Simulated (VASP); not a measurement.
# Al2GaN3 (I4/mmm) in VASP: relaxation of cell and atoms with PBE

Aim: the relaxation of cell and atoms of Al2GaN3 with PBE.

Program: VASP 6.6.1. These are calculated values, not measurements. Logs are shortened: lines on timing, memory, paths and dates and some standing lists are left out, and cuts for length are marked.

### Step 1. The cell of the first run

It takes space group I4/mmm (No. 139, tetragonal). The conventional cell has a = 2.927 Å, b = 2.927 Å, c = 12.437 Å, α = 90.00°, β = 90.00°, γ = 90.00°. Within 2.7 Å of Al (site symmetry 4mm) lie 6 N at 2.02 to 2.09 Å. Within 2.7 Å of Ga (site symmetry 4/mmm) lie 6 N at 2.07 to 2.11 Å. N (site symmetry 4mm) has 5 Al at 2.02 to 2.07 Å and 1 Ga at 2.11 Å within 2.7 Å. Within 2.7 Å of N (site symmetry 4/mmm) lie 4 Ga at 2.07 Å and 2 Al at 2.09 Å.

### Step 2. Relaxation of cell and atoms, PBE

INCAR reads:

```
SYSTEM = Al2GaN3
PREC = Accurate
ENCUT = 600
EDIFF = 1E-6
ISMEAR = 0
SIGMA = 0.02
LREAL = .FALSE.
LASPH = .TRUE.
NELM = 60
ALGO = Normal
ISIF = 3
LWAVE = .FALSE.
LCHARG = .FALSE.
GGA = PE
IBRION = 2
NSW = 100
EDIFFG = -0.01
```

KPOINTS reads:

```
Automatic mesh
0
G
  14 14 14
  0 0 0
```

POSCAR reads:

```
Al2GaN3
1.0
   -1.4634511569      1.4634511569      6.2186688887
    1.4634511569     -1.4634511569      6.2186688887
    1.4634511569      1.4634511569     -6.2186688887
Al Ga N
2 1 3
Direct
    0.8322807037      0.8322807037      0.0000000000
    0.1677192963      0.1677192963      0.0000000000
    0.5000000000      0.5000000000      0.0000000000
    0.6696051623      0.6696051623      0.0000000000
    0.3303948377      0.3303948377      0.0000000000
    0.0000000000      0.0000000000      0.0000000000
```

Potentials or basis: VASP PAW PBE potentials, release 64 (Al, Ga_d, N).

Command:

```console
$ cat potpaw_PBE.64/Al/POTCAR potpaw_PBE.64/Ga_d/POTCAR potpaw_PBE.64/N/POTCAR > POTCAR
$ mpirun -np 1 vasp_std > vasp.out
```

OUTCAR:

```text
SYSTEM = Al2GaN3
   PREC = Accurate
   ENCUT = 600
   EDIFF = 1E-6
   ISMEAR = 0
   LREAL = .FALSE.
   LASPH = .TRUE.
   NELM = 60
   ISIF = 3
   GGA = PE
   IBRION = 2
   NSW = 100
   EDIFFG = -0.01

 ion  position               nearest neighbor table
   1  0.832  0.832  0.000-   4 2.02   5 2.07   5 2.07   5 2.07   5 2.07   6 2.09   2 2.91   2 2.91
                             2 2.91   2 2.91   3 2.94   3 2.94   3 2.94   3 2.94
   2  0.168  0.168  0.000-   5 2.02   4 2.07   4 2.07   4 2.07   4 2.07   6 2.09   1 2.91   1 2.91
                             1 2.91   1 2.91   3 2.94   3 2.94   3 2.94   3 2.94
   3  0.500  0.500  0.000-   6 2.07   6 2.07   6 2.07   6 2.07   5 2.11   4 2.11   2 2.94   2 2.94
                             1 2.94   1 2.94   1 2.94   2 2.94   1 2.94   2 2.94
   4  0.670  0.670  0.000-   1 2.02   2 2.07   2 2.07   2 2.07   2 2.07   3 2.11
   5  0.330  0.330  0.000-   2 2.02   1 2.07   1 2.07   1 2.07   1 2.07   3 2.11
   6  0.000  0.000  0.000-   3 2.07   3 2.07   3 2.07   3 2.07   2 2.09   1 2.09

  LATTYP: Found a body centered tetragonal cell.
 ALAT       =     2.9269023138
 C/A-ratio  =     4.2493176895

  Lattice vectors:

 A1 = (  -1.4634511569,   1.4634511569,   6.2186688887)
 A2 = (   1.4634511569,  -1.4634511569,   6.2186688887)
 A3 = (   1.4634511569,   1.4634511569,  -6.2186688887)

Analysis of symmetry for initial positions (statically):
=====================================================================
 Subroutine PRICEL returns:
 Original cell was already a primitive cell.

 Routine SETGRP: Setting up the symmetry group for a
 body centered tetragonal supercell.

 Subroutine GETGRP returns: Found 16 space group operations
 (whereof 16 operations were pure point group operations)
 out of a pool of 16 trial point group operations.

The static configuration has the point symmetry D_4h.

Analysis of symmetry for dynamics (positions and initial velocities):
=====================================================================
 Subroutine PRICEL returns:
 Original cell was already a primitive cell.

 Routine SETGRP: Setting up the symmetry group for a
 body centered tetragonal supercell.

 Subroutine GETGRP returns: Found 16 space group operations
[... 175 lines left out ...]
  energy-cutoff  :      600.00
  volume of cell :       53.27
      direct lattice vectors                 reciprocal lattice vectors
    -1.463451157  1.463451157  6.218668889     0.000000000  0.341658140  0.080403059
     1.463451157 -1.463451157  6.218668889     0.341658140  0.000000000  0.080403059
     1.463451157  1.463451157 -6.218668889     0.341658140  0.341658140  0.000000000

 POSITION                                       TOTAL-FORCE (eV/Angst)
 -----------------------------------------------------------------------------------
      0.00000      0.00000     10.35136         0.000000      0.000000     -0.004929
      0.00000      0.00000      2.08598         0.000000      0.000000      0.004929
      0.00000      0.00000      6.21867         0.000000      0.000000      0.000000
      0.00000      0.00000      8.32811         0.000000      0.000000      0.025038
      0.00000      0.00000      4.10923        -0.000000     -0.000000     -0.025038
      0.00000      0.00000      0.00000         0.000000      0.000000     -0.000000
 -----------------------------------------------------------------------------------
    total drift:                                0.000000     -0.000000      0.000000

  FREE ENERGIE OF THE ION-ELECTRON SYSTEM (eV)
  ---------------------------------------------------
  free  energy   TOTEN  =       -40.1097824689 eV

  energy  without entropy=      -40.1097824689  energy(sigma->0) =      -40.10978247

--------------------------------------- Ionic step        2  -------------------------------------------

 number of electron      33.9999998 magnetization

 Free energy of the ion-electron system (eV)
  ---------------------------------------------------
  ext. energy  EPLUGINS =         0.00000000
  ---------------------------------------------------
  free energy    TOTEN  =       -40.10980684 eV

  energy without entropy =      -40.10980684  energy(sigma->0) =      -40.10980684

 E-fermi :   9.0562     XC(G=0): -12.4450

 val. band max:        8.8987199203   @ k =  -0.4286   0.5000   0.2857
 cond. band min:      11.3468407131   @ k =   0.5000   0.5000  -0.0000
 fundamental gap:      2.4481207928
 Fermi energy:         9.0562490664

 k-point     1 :       0.0000    0.0000    0.0000
  band No.  band energies     occupation
      1      -8.3492      2.00000
      2      -6.6944      2.00000
      3      -5.5303      2.00000
      4      -5.0433      2.00000
      5      -4.7794      2.00000
      6      -4.7794      2.00000
[... 565 lines left out ...]
     20      16.3152      0.00000
     21      17.5287      0.00000

 [... further k-points ...]

------------------------ aborting loop because EDIFF is reached ----------------------------------------

  FORCE on cell =-STRESS in cart. coord.  units (eV):
  Direction    XX          YY          ZZ          XY          YZ          ZX
  --------------------------------------------------------------------------------------
  -------------------------------------------------------------------------------------
  Total       -0.0293327     -0.0293327     -0.0234780      0.0000000      0.0000000      0.0000000
  in kB       -0.8820015     -0.8820015     -0.7059564      0.0000000      0.0000000      0.0000000
  external PRESSURE =      -0.8233198 kB  Pullay stress =       0.0000000 kB

 VOLUME and BASIS-vectors are now :
 -----------------------------------------------------------------------------
  energy-cutoff  :      600.00
  volume of cell :       53.28
      direct lattice vectors                 reciprocal lattice vectors
    -1.463530150  1.463530150  6.219140169     0.000000000  0.341639699  0.080396966
     1.463530150 -1.463530150  6.219140169     0.341639699  0.000000000  0.080396966
     1.463530150  1.463530150 -6.219140169     0.341639699  0.341639699  0.000000000

 POSITION                                       TOTAL-FORCE (eV/Angst)
 -----------------------------------------------------------------------------------
      0.00000      0.00000     10.35190         0.000000      0.000000     -0.006506
      0.00000      0.00000      2.08638        -0.000000     -0.000000      0.006506
      0.00000      0.00000      6.21914         0.000000      0.000000      0.000000
      0.00000      0.00000      8.32994         0.000000      0.000000     -0.003435
      1.46353      1.46353     -2.11080        -0.000000     -0.000000      0.003435
      0.00000      0.00000     -0.00000         0.000000      0.000000      0.000000
 -----------------------------------------------------------------------------------
    total drift:                                0.000000     -0.000000      0.000000

  FREE ENERGIE OF THE ION-ELECTRON SYSTEM (eV)
  ---------------------------------------------------
  free  energy   TOTEN  =       -40.1098068362 eV

  energy  without entropy=      -40.1098068362  energy(sigma->0) =      -40.10980684

 reached required accuracy - stopping structural energy minimisation
```

It took 45 min on 1 thread of Oxide Virtual Turin-like, shared host; peak memory 0.63 GiB.

What came out:

```
Free energy                           : -40.1098 eV
Relaxed volume                        : 8.88 Å³/atom
Relaxed cell                          : a = 6.555 Å, b = 6.555 Å, c = 6.555 Å, α = 154.20°, β = 154.20°, γ = 36.82°
Space group after relaxing (to 0.1 Å) : I4/mmm (No. 139)
Energy gained by relaxing             : 0.0 meV/atom
Ionic steps                           : 2
Pressure after relaxing               : -0.1 GPa
Largest force after relaxing          : 0.007 eV/Å
Band gap on the k mesh                : 2.45 eV (least direct gap 3.27 eV)
```

Forces on the atoms (eV/Å):
```
Al   0.000  0.000 -0.007
Al   0.000  0.000  0.007
Ga   0.000  0.000  0.000
N    0.000  0.000 -0.003
N    0.000  0.000  0.003
N    0.000  0.000  0.000
```

Final structure:
```cif
data_structure
_symmetry_space_group_name_H-M 'P 1'
_symmetry_Int_Tables_number 1
_cell_length_a 6.5545
_cell_length_b 6.5545
_cell_length_c 6.5545
_cell_angle_alpha 154.196
_cell_angle_beta 154.196
_cell_angle_gamma 36.815
_cell_volume 53.28
loop_
_atom_site_label
_atom_site_type_symbol
_atom_site_fract_x
_atom_site_fract_y
_atom_site_fract_z
_atom_site_occupancy
Al1 Al 0.83226 0.83226 0.00000 1
Al2 Al 0.16774 0.16774 0.00000 1
Ga1 Ga 0.50000 0.50000 0.00000 1
N1 N 0.66970 0.66970 0.00000 1
N2 N 0.33030 0.33030 0.00000 1
N3 N 0.00000 0.00000 0.00000 1
```

Levels at points of the mesh, in eV from the valence-band top:
```tsv
k point	band 14	band 15	band 16	band 17	band 18	band 19	band 20	band 21
(0.00, 0.00, 0.00)	-2.16	-0.16	-0.14	-0.14	3.18	4.90	5.51	6.25
(0.50, 0.00, 0.00)	-1.06	-0.96	-0.65	-0.11	5.44	6.97	7.37	8.32
(0.50, 0.50, 0.00)	-3.98	-3.64	-2.79	-2.79	2.45	5.40	6.18	6.27
(0.50, 0.50, 0.50)	-1.18	-1.18	-0.71	-0.71	2.64	5.93	6.16	6.66
```
